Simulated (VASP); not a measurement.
# TiPdSe2 (P-3m1) in VASP: a series of runs

TiPdSe2 is run at these levels: PBE; tasks: relaxation of shape and atoms at fixed volume.

Program: VASP 6.6.1. These are calculated values, not measurements. Logs are shortened: lines on timing, memory, paths and dates and some standing lists are left out, and cuts for length are marked.

### Step 1. The cell of the first run

It takes space group P-3m1 (No. 164, trigonal). Conventional cell: a = 3.596 Å, b = 3.596 Å, c = 6.183 Å, α = 90.00°, β = 90.00°, γ = 120.00°. Ti (site symmetry -3m) has 6 Se at 2.56 Å and 2 Pd at 3.09 Å within 3.4 Å. Pd (site symmetry -3m) has 6 Se at 2.62 Å and 2 Ti at 3.09 Å and 6 Pd at 3.60 Å within 3.6 Å. Within 3.4 Å of Se (site symmetry 3m) lie 3 Ti at 2.56 Å and 3 Pd at 2.62 Å.

### Step 2. Relaxation of shape and atoms at fixed volume, PBE (17.31 Å³/atom)

The input, INCAR:

```
SYSTEM = TiPdSe2
ALGO = Normal ; EDIFF = 1E-7
EDIFFG = -0.01 ; ENCUT = 500
GGA = PE ; GGA_COMPAT = .False.
IBRION = 2 ; ISIF = 4
ISMEAR = 0 ; LASPH = .True.
LCHARG = .False. ; LREAL = .False.
LWAVE = .False. ; NELM = 120
NELMIN = 4 ; NSW = 50
PREC = Accurate ; SIGMA = 0.1
```

The input, KPOINTS:

```
k-points
0
Gamma
  12 12 8
  0 0 0
```

The input, POSCAR:

```
TiPdSe2
1.0
    3.5959868419      0.0000000000      0.0000000000
   -1.7979934209      3.1142159568      0.0000000000
    0.0000000000      0.0000000000      6.1825180405
Ti Pd Se
1 1 2
Direct
    0.0000000000      0.0000000000      0.0000000000
    0.0000000000      0.0000000000      0.5000000000
    0.3333333333      0.6666666667      0.2409379886
    0.6666666667      0.3333333333      0.7590620114
```

Potentials or basis: VASP PAW PBE potentials, release 64 (Ti_sv, Pd, Se).

On the command line:

```bash
cat potpaw_PBE.64/Ti_sv/POTCAR potpaw_PBE.64/Pd/POTCAR potpaw_PBE.64/Se/POTCAR > POTCAR
mpirun -np 1 vasp_std > vasp.out
```

OUTCAR:

```text
SYSTEM = TiPdSe2
   EDIFF = 1E-7
   EDIFFG = -0.01
   ENCUT = 500
   GGA = PE
   IBRION = 2
   ISIF = 4
   ISMEAR = 0
   LASPH = .True.
   LREAL = .False.
   NELM = 120
   NELMIN = 4
   NSW = 50
   PREC = Accurate

 ion  position               nearest neighbor table
   1  0.000  0.000  0.000-   3 2.56   4 2.56   4 2.56   3 2.56   4 2.56   3 2.56   2 3.09   2 3.09

   2  0.000  0.000  0.500-   3 2.62   4 2.62   4 2.62   3 2.62   4 2.62   3 2.62   1 3.09   1 3.09

   3  0.333  0.667  0.241-   1 2.56   1 2.56   1 2.56   2 2.62   2 2.62   2 2.62
   4  0.667  0.333  0.759-   1 2.56   1 2.56   1 2.56   2 2.62   2 2.62   2 2.62

  LATTYP: Found a hexagonal cell.
 ALAT       =     3.5959868419
 C/A-ratio  =     1.7192827205

  Lattice vectors:

 A1 = (   3.5959868419,   0.0000000000,   0.0000000000)
 A2 = (  -1.7979934209,   3.1142159568,   0.0000000000)
 A3 = (   0.0000000000,   0.0000000000,   6.1825180405)

Analysis of symmetry for initial positions (statically):
=====================================================================
 Subroutine PRICEL returns:
 Original cell was already a primitive cell.

 Routine SETGRP: Setting up the symmetry group for a
 hexagonal supercell.

 Subroutine GETGRP returns: Found 12 space group operations
 (whereof 12 operations were pure point group operations)
 out of a pool of 24 trial point group operations.

The static configuration has the point symmetry D_3d.

Analysis of symmetry for dynamics (positions and initial velocities):
=====================================================================
 Subroutine PRICEL returns:
 Original cell was already a primitive cell.

 Routine SETGRP: Setting up the symmetry group for a
 hexagonal supercell.

 Subroutine GETGRP returns: Found 12 space group operations
 (whereof 12 operations were pure point group operations)
 out of a pool of 24 trial point group operations.

The dynamic configuration has the point symmetry D_3d.

 Subroutine INISYM returns: Found 12 space group operations
 (whereof 12 operations are pure point group operations),
 and found     1 'primitive' translations

----------------------------------------------------------------------------------------

                                     Primitive cell

  volume of cell :      69.2360

  direct lattice vectors                    reciprocal lattice vectors
     3.595986842  0.000000000  0.000000000     0.278087781  0.160554055  0.000000000
    -1.797993421  3.114215957  0.000000000     0.000000000  0.321108110  0.000000000
     0.000000000  0.000000000  6.182518040     0.000000000  0.000000000  0.161746394

  length of vectors
     3.595986842  3.595986842  6.182518040     0.321108110  0.321108110  0.161746394

  position of ions in fractional coordinates (direct lattice)
     0.000000000  0.000000000  0.000000000
     0.000000000  0.000000000  0.500000000
     0.333333333  0.666666667  0.240937989
     0.666666667  0.333333333  0.759062011

  ion indices of the primitive-cell ions
   primitive index   ion index
                 1           1
                 2           2
                 3           3
                 4           4

----------------------------------------------------------------------------------------

 KPOINTS: k-points

Automatic generation of k-mesh.
 Grid dimensions read from file:
 generate k-points for:   12   12    8

 Generating k-lattice:

  Cartesian coordinates                     Fractional coordinates (reciprocal lattice)
     0.023173982  0.013379505  0.000000000     0.083333333  0.000000000  0.000000000
     0.000000000  0.026759009  0.000000000     0.000000000  0.083333333  0.000000000
     0.000000000  0.000000000  0.020218299     0.000000000  0.000000000  0.125000000

  Length of vectors
     0.026759009  0.026759009  0.020218299

  Shift w.r.t. Gamma in fractional coordinates (k-lattice)
     0.000000000  0.000000000  0.000000000

 Subroutine IBZKPT returns following result:
 ===========================================

 Found    131 irreducible k-points:

 Following reciprocal coordinates:
            Coordinates               Weight
  0.000000  0.000000  0.000000      1.000000
  0.083333  0.000000  0.000000      6.000000
  0.166667 -0.000000  0.000000      6.000000
  0.250000  0.000000  0.000000      6.000000
  0.333333  0.000000  0.000000      6.000000
  0.416667  0.000000  0.000000      6.000000
[... 16 lines left out ...]
  0.166667 -0.000000  0.125000      6.000000
  0.000000  0.166667  0.125000      6.000000
 [... further k-points ...]
   k-points           NKPTS =    131   k-points in BZ     NKDIM =    131   number of bands    NBANDS=     21
   number of dos      NEDOS =    301   number of ions     NIONS =      4
   total plane-waves  NPLWV =  37632
   dimension x,y,z NGX =    28 NGY =   28 NGZ =   48
   dimension x,y,z NGXF=    56 NGYF=   56 NGZF=   96
   ions per type =               1   1   2
   NGX,Y,Z   is equivalent  to a cutoff of  12.94, 12.94, 12.91 a.u.
   NGXF,Y,Z  is equivalent  to a cutoff of  25.89, 25.89, 25.81 a.u.
 SYSTEM =  TiPdSe2
   PREC   = accura    normal or accurate (medium, high low for compatibility)
   ISTART =      0    job   : 0-new  1-cont  2-samecut
   ICHARG =      2    charge: 1-file 2-atom 10-const
   ISPIN  =      1    spin polarized calculation?
   LNONCOLLINEAR =      F non collinear calculations
   LSORBIT =      F    spin-orbit coupling
   LASPH  =      T    aspherical Exc in radial PAW
   ENCUT  =  500.0 eV  36.75 Ry    6.06 a.u.   6.56  6.56 11.27*2*pi/ulx,y,z
   NELM   =    120;   NELMIN=  4; NELMDL= -5     # of ELM steps
   EDIFF  = 0.1E-06   stopping-criterion for ELM
   LREAL  =      F    real-space projection
   EDIFFG = -.1E-01   stopping-criterion for IOM
   NSW    =     50    number of steps for IOM
   IBRION =      2    ionic relax: 0-MD 1-quasi-New 2-CG
   NFREE  =      1    steps in history (QN), initial steepest desc. (CG)
   ISIF   =      4    stress and relaxation
   ISYM   =      2    0-nonsym 1-usesym 2-fastsym
   POTIM  = 0.5000    time-step for ionic-motion
   TEBEG  =    0.0;   TEEND  =   0.0 temperature during run
   PSTRESS=    0.0 pullay stress
   NELECT =      34.0000    total number of electrons
   NUPDOWN=      -1.0000    fix difference up-down
   EMIN   =  10.00;   EMAX   =-10.00  energy-range for DOS
   EFERMI =   0.00;   METHOD = LEGACY
   ISMEAR =     0;   SIGMA  =   0.10  broadening in eV -4-tet -1-fermi 0-gaus
   EFERMI_NEDOS =   21; number of points for ismear=-14 and -15
   IALGO  =     38    algorithm
   IMIX   =      4    mixing-type and parameters
     AMIX     =   0.40;   BMIX     =  1.00
     AMIX_MAG =   1.60;   BMIX_MAG =  1.00
  volume/ion in A,a.u.               =      17.31       116.81
  Fermi-wavevector in a.u.,A,eV,Ry     =   1.291587  2.440746 22.697205  1.668197
  Thomas-Fermi vector in A             =   2.423348
   LORBIT       =      0    0 simple, 1 ext, 2 COOP (PROOUT), +10 PAW based schemes
   GGA     = PE    functional components
   LHFCALC =     F    Hartree Fock is set to
   AEXX    =    0.0000 exact exchange contribution
   IVDW    =     0    specifies the selected vdW correction
   LEPSILON=     F    determine dielectric tensor
   LRPA    =     F    only Hartree local field effects (RPA)
 conjugate gradient relaxation of ions
 non-spin polarized calculation
 Gauss-broadening in eV      SIGMA  =   0.10
  energy-cutoff  :      500.00
  volume of cell :       69.24
 maximum number of plane-waves:      1798
 NGX is ok and might be reduce to    28
   NGX = 13   NGY = 13   NGZ = 23

--------------------------------------- Ionic step        1  -------------------------------------------

 number of electron      34.0000001 magnetization

 Free energy of the ion-electron system (eV)
  ---------------------------------------------------
  ext. energy  EPLUGINS =         0.00000000
  ---------------------------------------------------
  free energy    TOTEN  =       -23.03385712 eV

  energy without entropy =      -23.02780146  energy(sigma->0) =      -23.03082929

------------------------ aborting loop because EDIFF is reached ----------------------------------------

  FORCE on cell =-STRESS in cart. coord.  units (eV):
  Direction    XX          YY          ZZ          XY          YZ          ZX
  --------------------------------------------------------------------------------------
  -------------------------------------------------------------------------------------
  Total        3.0667489      3.0667489      3.3154811      0.0000000      0.0000000      0.0000000
  in kB       70.9670224     70.9670224     76.7228862      0.0000000      0.0000000      0.0000000
  external PRESSURE =      72.8856437 kB  Pullay stress =       0.0000000 kB
[... 99 lines left out ...]
  energy  without entropy=      -23.0287227197  energy(sigma->0) =      -23.03171658

--------------------------------------- Ionic step        4  -------------------------------------------

 number of electron      34.0000001 magnetization

 Free energy of the ion-electron system (eV)
  ---------------------------------------------------
  ext. energy  EPLUGINS =         0.00000000
  ---------------------------------------------------
  free energy    TOTEN  =       -23.03475197 eV

  energy without entropy =      -23.02877334  energy(sigma->0) =      -23.03176266

 E-fermi :   8.3216     XC(G=0): -11.4115

 val. band max:        8.3192158456   @ k =   0.2500   0.0000   0.3750
 cond. band min:       8.3445481496   @ k =  -0.1667   0.5000   0.3750
 fundamental gap:      0.0253323040
 Fermi energy:         8.3215616546

 k-point     1 :       0.0000    0.0000    0.0000
  band No.  band energies     occupation
      1     -49.4067      2.00000
      2     -25.7331      2.00000
      3     -25.6458      2.00000
      4     -25.6458      2.00000
      5      -7.1173      2.00000
      6      -5.7212      2.00000
[... 550 lines left out ...]
      5      -6.7908      2.00000
      6      -5.7184      2.00000
[... 13 lines left out ...]
     20       9.2750      0.00000
     21      10.3742      0.00000

 [... further k-points ...]

------------------------ aborting loop because EDIFF is reached ----------------------------------------

  FORCE on cell =-STRESS in cart. coord.  units (eV):
  Direction    XX          YY          ZZ          XY          YZ          ZX
  --------------------------------------------------------------------------------------
  -------------------------------------------------------------------------------------
  Total        3.0854867      3.0854867      3.1188146      0.0000000      0.0000000     -0.0000000
  in kB       71.4006308     71.4006308     72.1718656      0.0000000      0.0000000     -0.0000000
  external PRESSURE =      71.6577091 kB  Pullay stress =       0.0000000 kB
[... 19 lines left out ...]
  FREE ENERGIE OF THE ION-ELECTRON SYSTEM (eV)
  ---------------------------------------------------
  free  energy   TOTEN  =       -23.0347519727 eV

  energy  without entropy=      -23.0287733435  energy(sigma->0) =      -23.03176266

 reached required accuracy - stopping structural energy minimisation
```

It took 9.1 min on 1 thread of Oxide Virtual Turin-like, shared host; peak memory 0.32 GiB.

Results:

```yaml
Free_energy: -23.0348 eV
Energy_gained_by_relaxing: 0.2 meV/atom
Ionic_steps: 4
Pressure_after_relaxing: 7.2 GPa
Largest_force_after_relaxing: 0.009 eV/Å
Band_gap_on_the_k_mesh: zero (bands 17 and 18 overlap by 0.22 eV)
```

Forces on the atoms (eV/Å):
```
Ti   0.000  0.000  0.000
Pd   0.000  0.000  0.000
Se   0.000  0.000 -0.009
Se   0.000  0.000  0.009
```

Stress tensor (GPa, compression positive):
```
7.14 0.00 0.00
0.00 7.14 0.00
0.00 0.00 7.22
```

The path:
```csv
step,energy change (eV),largest force (eV/Å),pressure (GPa),volume (Å³)
1,0.0000,0.0772,7.29,69.24
2,-0.0007,0.0192,7.21,69.24
3,-0.0009,0.0153,7.17,69.24
4,-0.0009,0.0094,7.17,69.24
```

Final structure:
```xyz
4
Lattice="3.5892 0.0000 0.0000 -1.7946 3.1083 0.0000 0.0000 0.0000 6.2060" Properties=species:S:1:pos:R:3 pbc="T T T"
Ti    0.0000    0.0000    0.0000
Pd    0.0000    0.0000    3.1030
Se    0.0000    2.0722    1.5006
Se    1.7946    1.0361    4.7054
```

(Continued in part 2 of 2.)

The gap in the log of VASP goes by the Fermi energy; the results here count the filled bands.